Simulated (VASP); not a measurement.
# ZrTa3N4 (P-3m1) in VASP: single point with PBE

Aim: the single point of ZrTa3N4 with PBE.

Everything below comes from runs of VASP 6.6.1. Logs are shortened: lines on timing, memory, paths and dates and some standing lists are left out, and cuts for length are marked.

**1. The cell of the first run**

The structure is trigonal, space group P-3m1 (No. 164). Conventional cell: a = 2.979 Å, b = 2.979 Å, c = 11.759 Å, α = 90.00°, β = 90.00°, γ = 120.00°. Within 3.1 Å of Zr (site symmetry -3m) lie 6 N at 2.35 Å and 2 Ta at 2.97 Å and 6 Zr at 2.98 Å. Ta (site symmetry -3m) has 6 N at 2.27 Å and 8 Ta at 2.91 to 2.98 Å within 3.0 Å. Ta (site symmetry 3m) has 6 N at 2.20 to 2.24 Å and 7 Ta at 2.91 to 2.98 Å and 1 Zr at 2.97 Å within 3.0 Å. N (site symmetry 3m) has 6 Ta at 2.24 to 2.27 Å and 7 N at 2.80 to 2.98 Å within 3.0 Å. Within 3.0 Å of N (site symmetry 3m) lie 3 Ta at 2.20 Å and 3 Zr at 2.35 Å and 7 N at 2.80 to 2.98 Å.

**2. Single point, PBE**

INCAR reads:

```
PREC = Accurate ; ENCUT = 600
EDIFF = 1E-6 ; ISMEAR = 0
SIGMA = 0.1 ; LREAL = False
LASPH = True ; NELM = 120
ALGO = Normal ; ISIF = 2
LWAVE = False ; LCHARG = False
GGA = PE ; NBANDS = 42
GGA_COMPAT = False
```

KPOINTS reads:

```
Automatic mesh
0
Gamma
  6 6 2
```

POSCAR reads:

```
ZrTa3N4
1.0
    2.9789044834      0.0000000000      0.0000000000
   -1.4894522417      2.5798069580      0.0000000000
    0.0000000000      0.0000000000     11.7590217669
Zr Ta N
1 3 4
Direct
    0.0000000000      0.0000000000      0.0000000000
    0.0000000000      0.0000000000      0.5000000000
    0.0000000000      0.0000000000      0.7475679785
    0.0000000000      0.0000000000      0.2524320215
    0.6666666667      0.3333333333      0.6261809785
    0.3333333333      0.6666666667      0.3738190215
    0.6666666667      0.3333333333      0.8641112445
    0.3333333333      0.6666666667      0.1358887555
```

Potentials or basis: VASP PAW PBE potentials, release 64 (Zr_sv, Ta_pv, N).

Run with:

```
$ cat potpaw_PBE.64/Zr_sv/POTCAR potpaw_PBE.64/Ta_pv/POTCAR potpaw_PBE.64/N/POTCAR > POTCAR
$ mpirun -np 1 vasp_std > vasp.out
```

OUTCAR:

```text
PREC = Accurate
   ENCUT = 600
   EDIFF = 1E-6
   ISMEAR = 0
   LREAL = False
   LASPH = True
   NELM = 120
   ISIF = 2
   GGA = PE

 ion  position               nearest neighbor table
   1  0.000  0.000  0.000-   7 2.35   8 2.35   8 2.35   7 2.35   7 2.35   8 2.35   3 2.97   4 2.97

   2  0.000  0.000  0.500-   5 2.27   6 2.27   6 2.27   5 2.27   5 2.27   6 2.27   3 2.91   4 2.91

   3  0.000  0.000  0.748-   7 2.20   7 2.20   7 2.20   5 2.24   5 2.24   5 2.24   2 2.91   1 2.97

   4  0.000  0.000  0.252-   8 2.20   8 2.20   8 2.20   6 2.24   6 2.24   6 2.24   2 2.91   1 2.97

   5  0.667  0.333  0.626-   3 2.24   3 2.24   3 2.24   2 2.27   2 2.27   2 2.27
   6  0.333  0.667  0.374-   4 2.24   4 2.24   4 2.24   2 2.27   2 2.27   2 2.27
   7  0.667  0.333  0.864-   3 2.20   3 2.20   3 2.20   1 2.35   1 2.35   1 2.35
   8  0.333  0.667  0.136-   4 2.20   4 2.20   4 2.20   1 2.35   1 2.35   1 2.35

  LATTYP: Found a hexagonal cell.
 ALAT       =     2.9789044834
 C/A-ratio  =     3.9474316254

  Lattice vectors:

 A1 = (   2.9789044834,   0.0000000000,   0.0000000000)
 A2 = (  -1.4894522417,   2.5798069580,   0.0000000000)
 A3 = (   0.0000000000,   0.0000000000,  11.7590217669)

Analysis of symmetry for initial positions (statically):
=====================================================================
 Subroutine PRICEL returns:
 Original cell was already a primitive cell.

 Routine SETGRP: Setting up the symmetry group for a
 hexagonal supercell.

 Subroutine GETGRP returns: Found 12 space group operations
 (whereof 12 operations were pure point group operations)
 out of a pool of 24 trial point group operations.

The static configuration has the point symmetry D_3d.

Analysis of symmetry for dynamics (positions and initial velocities):
=====================================================================
 Subroutine PRICEL returns:
 Original cell was already a primitive cell.

 Routine SETGRP: Setting up the symmetry group for a
 hexagonal supercell.

 Subroutine GETGRP returns: Found 12 space group operations
 (whereof 12 operations were pure point group operations)
 out of a pool of 24 trial point group operations.

The dynamic configuration has the point symmetry D_3d.

 Subroutine INISYM returns: Found 12 space group operations
 (whereof 12 operations are pure point group operations),
 and found     1 'primitive' translations

----------------------------------------------------------------------------------------

                                     Primitive cell

  volume of cell :      90.3681

  direct lattice vectors                    reciprocal lattice vectors
     2.978904483  0.000000000  0.000000000     0.335693879  0.193812951  0.000000000
    -1.489452242  2.579806958  0.000000000     0.000000000  0.387625902  0.000000000
     0.000000000  0.000000000 11.759021767     0.000000000  0.000000000  0.085041088

  length of vectors
     2.978904483  2.978904483 11.759021767     0.387625902  0.387625902  0.085041088

  position of ions in fractional coordinates (direct lattice)
     0.000000000  0.000000000  0.000000000
     0.000000000  0.000000000  0.500000000
     0.000000000  0.000000000  0.747567979
     0.000000000  0.000000000  0.252432021
     0.666666667  0.333333333  0.626180979
     0.333333333  0.666666667  0.373819021
     0.666666667  0.333333333  0.864111245
     0.333333333  0.666666667  0.135888755

  ion indices of the primitive-cell ions
   primitive index   ion index
                 1           1
                 2           2
                 3           3
                 4           4
                 5           5
                 6           6
                 7           7
                 8           8

----------------------------------------------------------------------------------------

 KPOINTS: Automatic mesh

Automatic generation of k-mesh.
 Grid dimensions read from file:
 generate k-points for:    6    6    2

 Generating k-lattice:

  Cartesian coordinates                     Fractional coordinates (reciprocal lattice)
     0.055948980  0.032302159  0.000000000     0.166666667  0.000000000  0.000000000
     0.000000000  0.064604317  0.000000000     0.000000000  0.166666667  0.000000000
     0.000000000  0.000000000  0.042520544     0.000000000  0.000000000  0.500000000

  Length of vectors
     0.064604317  0.064604317  0.042520544

  Shift w.r.t. Gamma in fractional coordinates (k-lattice)
     0.000000000  0.000000000  0.000000000

 Subroutine IBZKPT returns following result:
 ===========================================

 Found     14 irreducible k-points:

 Following reciprocal coordinates:
            Coordinates               Weight
  0.000000  0.000000  0.000000      1.000000
  0.166667  0.000000  0.000000      6.000000
  0.333333 -0.000000  0.000000      6.000000
  0.500000  0.000000  0.000000      3.000000
  0.166667  0.166667  0.000000      6.000000
  0.333333  0.166667  0.000000     12.000000
  0.333333  0.333333  0.000000      2.000000
  0.000000  0.000000  0.500000      1.000000
  0.166667  0.000000  0.500000      6.000000
  0.333333 -0.000000  0.500000      6.000000
  0.500000  0.000000  0.500000      3.000000
  0.166667  0.166667  0.500000      6.000000
  0.333333  0.166667  0.500000     12.000000
  0.333333  0.333333  0.500000      2.000000
   k-points           NKPTS =     14   k-points in BZ     NKDIM =     14   number of bands    NBANDS=     42
   number of dos      NEDOS =    301   number of ions     NIONS =      8
   total plane-waves  NPLWV =  55296
   dimension x,y,z NGX =    24 NGY =   24 NGZ =   96
   dimension x,y,z NGXF=    48 NGYF=   48 NGZF=  192
   ions per type =               1   3   4
   NGX,Y,Z   is equivalent  to a cutoff of  13.39, 13.39, 13.57 a.u.
   NGXF,Y,Z  is equivalent  to a cutoff of  26.79, 26.79, 27.14 a.u.
 SYSTEM =  unknown system
   PREC   = accura    normal or accurate (medium, high low for compatibility)
   ISTART =      0    job   : 0-new  1-cont  2-samecut
   ICHARG =      2    charge: 1-file 2-atom 10-const
   ISPIN  =      1    spin polarized calculation?
   LNONCOLLINEAR =      F non collinear calculations
   LSORBIT =      F    spin-orbit coupling
   LASPH  =      T    aspherical Exc in radial PAW
   ENCUT  =  600.0 eV  44.10 Ry    6.64 a.u.   5.95  5.95 23.49*2*pi/ulx,y,z
   NELM   =    120;   NELMIN=  2; NELMDL= -5     # of ELM steps
   EDIFF  = 0.1E-05   stopping-criterion for ELM
   LREAL  =      F    real-space projection
   EDIFFG = 0.1E-04   stopping-criterion for IOM
   NSW    =      0    number of steps for IOM
   IBRION =     -1    ionic relax: 0-MD 1-quasi-New 2-CG
   NFREE  =      0    steps in history (QN), initial steepest desc. (CG)
   ISIF   =      2    stress and relaxation
   ISYM   =      2    0-nonsym 1-usesym 2-fastsym
   POTIM  = 0.5000    time-step for ionic-motion
   TEBEG  =    0.0;   TEEND  =   0.0 temperature during run
   PSTRESS=    0.0 pullay stress
   NELECT =      65.0000    total number of electrons
   NUPDOWN=      -1.0000    fix difference up-down
   EMIN   =  10.00;   EMAX   =-10.00  energy-range for DOS
   EFERMI =   0.00;   METHOD = LEGACY
   ISMEAR =     0;   SIGMA  =   0.10  broadening in eV -4-tet -1-fermi 0-gaus
   EFERMI_NEDOS =   21; number of points for ismear=-14 and -15
   IALGO  =     38    algorithm
   IMIX   =      4    mixing-type and parameters
     AMIX     =   0.40;   BMIX     =  1.00
     AMIX_MAG =   1.60;   BMIX_MAG =  1.00
  volume/ion in A,a.u.               =      11.30        76.23
  Fermi-wavevector in a.u.,A,eV,Ry     =   1.466811  2.771872 29.273422  2.151536
  Thomas-Fermi vector in A             =   2.582504
   LORBIT       =      0    0 simple, 1 ext, 2 COOP (PROOUT), +10 PAW based schemes
   GGA     = PE    functional components
   LHFCALC =     F    Hartree Fock is set to
   AEXX    =    0.0000 exact exchange contribution
   IVDW    =     0    specifies the selected vdW correction
   LEPSILON=     F    determine dielectric tensor
   LRPA    =     F    only Hartree local field effects (RPA)
 non-spin polarized calculation
 Gauss-broadening in eV      SIGMA  =   0.10
  energy-cutoff  :      600.00
  volume of cell :       90.37
 maximum number of plane-waves:      3042
 NGX is ok and might be reduce to    24

 number of electron      64.9999999 magnetization

 Free energy of the ion-electron system (eV)
  ---------------------------------------------------
  ext. energy  EPLUGINS =         0.00000000
  ---------------------------------------------------
  free energy    TOTEN  =       -86.18811711 eV

  energy without entropy =      -86.16824618  energy(sigma->0) =      -86.17818165

 E-fermi :   8.5205     XC(G=0): -13.0170

 val. band max:        8.5184945140   @ k =   0.3333   0.3333   0.5000
 cond. band min:       8.5238302968   @ k =   0.3333   0.3333   0.0000
 fundamental gap:      0.0053357828
 Fermi energy:         8.5205136071

 k-point     1 :       0.0000    0.0000    0.0000
  band No.  band energies     occupation
      1     -40.1983      2.00000
      2     -26.7239      2.00000
      3     -26.2600      2.00000
      4     -26.0794      2.00000
      5     -26.0377      2.00000
      6     -26.0377      2.00000
[... 34 lines left out ...]
     41      11.3561      0.00000
     42      11.7282      0.00000

 k-point     2 :       0.1667    0.0000    0.0000
  band No.  band energies     occupation
      1     -40.1412      2.00000
      2     -26.6735      2.00000
      3     -26.2687      2.00000
      4     -26.2090      2.00000
      5     -26.0875      2.00000
      6     -26.0435      2.00000
[... 529 lines left out ...]
     41      13.2194      0.00000
     42      13.6403      0.00000

 k-point    14 :       0.3333    0.3333    0.5000
  band No.  band energies     occupation
      1     -39.9357      2.00000
      2     -26.6375      2.00000
      3     -26.6375      2.00000
      4     -26.4915      2.00000
      5     -26.3026      2.00000
      6     -26.3026      2.00000
[... 34 lines left out ...]
     41      13.6301      0.00000
     42      13.6302      0.00000

------------------------ aborting loop because EDIFF is reached ----------------------------------------

  FORCE on cell =-STRESS in cart. coord.  units (eV):
  Direction    XX          YY          ZZ          XY          YZ          ZX
  --------------------------------------------------------------------------------------
  -------------------------------------------------------------------------------------
  Total       -0.0448794     -0.0448794      0.0084830      0.0000000     -0.0000000      0.0000000
  in kB       -0.7956874     -0.7956874      0.1503992      0.0000000     -0.0000000      0.0000000
  external PRESSURE =      -0.4803252 kB  Pullay stress =       0.0000000 kB

 VOLUME and BASIS-vectors are now :
 -----------------------------------------------------------------------------
  energy-cutoff  :      600.00
  volume of cell :       90.37
      direct lattice vectors                 reciprocal lattice vectors
     2.978904483  0.000000000  0.000000000     0.335693879  0.193812951  0.000000000
    -1.489452242  2.579806958  0.000000000     0.000000000  0.387625902  0.000000000
     0.000000000  0.000000000 11.759021767     0.000000000  0.000000000  0.085041088

 POSITION                                       TOTAL-FORCE (eV/Angst)
 -----------------------------------------------------------------------------------
      0.00000      0.00000      0.00000         0.000000      0.000000     -0.000000
      0.00000      0.00000      5.87951         0.000000      0.000000     -0.000000
      0.00000      0.00000      8.79067        -0.000000     -0.000000      0.086498
      0.00000      0.00000      2.96835         0.000000      0.000000     -0.086498
      1.48945      0.85994      7.36328         0.000000      0.000000     -0.119039
     -0.00000      1.71987      4.39575         0.000000     -0.000000      0.119039
      1.48945      0.85994     10.16110        -0.000000     -0.000000      0.069330
     -0.00000      1.71987      1.59792        -0.000000      0.000000     -0.069330
 -----------------------------------------------------------------------------------
    total drift:                                0.000000     -0.000000      0.000000

  FREE ENERGIE OF THE ION-ELECTRON SYSTEM (eV)
  ---------------------------------------------------
  free  energy   TOTEN  =       -86.1881171140 eV

  energy  without entropy=      -86.1682461828  energy(sigma->0) =      -86.17818165
```

Wall time 1.8 min (1 thread of Intel Xeon 8481C, shared host); peak memory 0.25 GiB.

Results:

```
Free energy            : -86.1881 eV
Pressure               : 0.0 GPa
Largest force          : 0.119 eV/Å
Band gap on the k mesh : zero (an odd number of electrons rules out a gap without spin polarisation)
```

Forces on the atoms (eV/Å):
```
Zr   0.000  0.000  0.000
Ta   0.000  0.000  0.000
Ta   0.000  0.000  0.086
Ta   0.000  0.000 -0.086
N    0.000  0.000 -0.119
N    0.000  0.000  0.119
N    0.000  0.000  0.069
N    0.000  0.000 -0.069
```

Stress tensor (GPa, compression positive):
```
-0.08  0.00  0.00
 0.00 -0.08  0.00
 0.00  0.00  0.02
```

Levels at points of the mesh, in eV from the Fermi level:
```tsv
k point	band 29	band 30	band 31	band 32	band 33	band 34	band 35	band 36
(0.00, 0.00, 0.00)	-2.45	-2.45	0.07	0.31	0.31	0.40	0.93	0.93
(0.50, 0.00, 0.00)	-2.91	-2.40	-1.54	-0.59	-0.50	3.18	3.51	4.35
(0.00, 0.00, 0.50)	-2.80	-1.54	-1.38	0.40	0.40	1.09	1.09	2.02
(0.50, 0.00, 0.50)	-2.81	-2.46	-2.02	-0.46	-0.40	3.60	3.83	4.02
```

Caveat: the k points lie up to 0.41 Å⁻¹ apart, too coarse for converged energies and pressures of a metal; spin-orbit coupling is left out, which moves the levels of the heavy elements; an odd number of electrons without spin polarisation forces a metal; a magnetic or distorted state may lie lower.
